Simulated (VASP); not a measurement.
## BaTiO3: single point with PBE

BaTiO3:

```
Ba Ti O
1.0
     4.03253    0.00000    0.00000
     0.00000    4.03253    0.00000
     0.00000    0.00000    4.03253
Ba Ti O
1 1 3
Direct
  0.50000 0.50000 0.50000
  0.00000 0.00000 0.00000
  0.00000 0.00000 0.50000
  0.00000 0.50000 0.00000
  0.50000 0.00000 0.00000
```

| Quantity | Value |
| --- | --- |
| Program | VASP 6.6.1 |
| Task | single point |
| Functional | PBE |
| Potentials or basis | VASP PAW PBE potentials, release 64 (Ba_sv, Ti_sv, O_h) |
| Cutoff | 1340 eV |
| k mesh | 7 × 7 × 7 |
| Occupations | fermi-dirac, width 0.05 eV |
| Spin | no spin polarisation |
| Dipole correction | no |
| Further INCAR settings | ALGO = Normal; EDIFF = 1e-06; NBANDS = 28 |

| Item | Value |
| --- | --- |
| Pressure | -0.1 GPa |
| Band gap on the k mesh | 1.76 eV (least direct gap 1.87 eV) |

Levels at points of the mesh, in eV from the valence-band top:
```csv
k point,band 18,band 19,band 20,band 21,band 22,band 23
"(0.00, 0.00, 0.00)",-0.11,-0.11,-0.11,1.76,1.76,1.76
```

Wall time 68 s on 1 thread of Intel(R) Xeon(R) 6975P-C (Granite Rapids), on a shared host, peak memory 0.42 GiB.

Caveat: spin-orbit coupling is left out, which moves the levels of the heavy elements; an odd mesh through Γ misses points on the zone boundary, where band edges can lie.
